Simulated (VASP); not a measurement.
Input of a VASP 6.6.1 run:

Contents of INCAR:

```
SYSTEM = LiPdCl3
ALGO = Normal ; EDIFF = 1E-6
ENCUT = 520 ; GGA = PE
ISIF = 2 ; ISMEAR = 0
ISPIN = 2 ; LASPH = .TRUE.
LCHARG = .FALSE. ; LMAXMIX = 4
LORBIT = 11 ; LREAL = .FALSE.
LWAVE = .FALSE. ; MAGMOM = 0 0.34 0 0 0
NBANDS = 29 ; NELM = 150
PREC = Accurate ; SIGMA = 0.1
```

Contents of KPOINTS:

```
k-points
0
G
  8 8 8
  0 0 0
```

File POSCAR:

```
LiPdCl3
1.0
    4.8994724700      0.0000000000      0.0000000000
    0.0000000000      4.8994724700      0.0000000000
    0.0000000000      0.0000000000      4.8994724700
Li Pd Cl
1 1 3
Direct
    0.5000000000      0.5000000000      0.5000000000
    0.0000000000      0.0000000000      0.0000000000
    0.5000000000      0.0000000000      0.0000000000
    0.0000000000      0.5000000000      0.0000000000
    0.0000000000      0.0000000000      0.5000000000
```

Potentials or basis: VASP PAW PBE potentials, release 64 (Li_sv, Pd, Cl).

Command:

```console
$ cat potpaw_PBE.64/Li_sv/POTCAR potpaw_PBE.64/Pd/POTCAR potpaw_PBE.64/Cl/POTCAR > POTCAR
$ mpirun -np 1 vasp_std > vasp.out
```

Q: Predict the net moment.

A: 0.00 μB per cell.

Q: Predict the band gap on the k mesh.

A: Zero (filled and empty bands overlap).

Cost: the PBE single point behind this (5 atoms in its input) needed 96 s of wall time on one MPI rank of Intel Xeon 8481C. The host was shared with other jobs, which can slow a run.
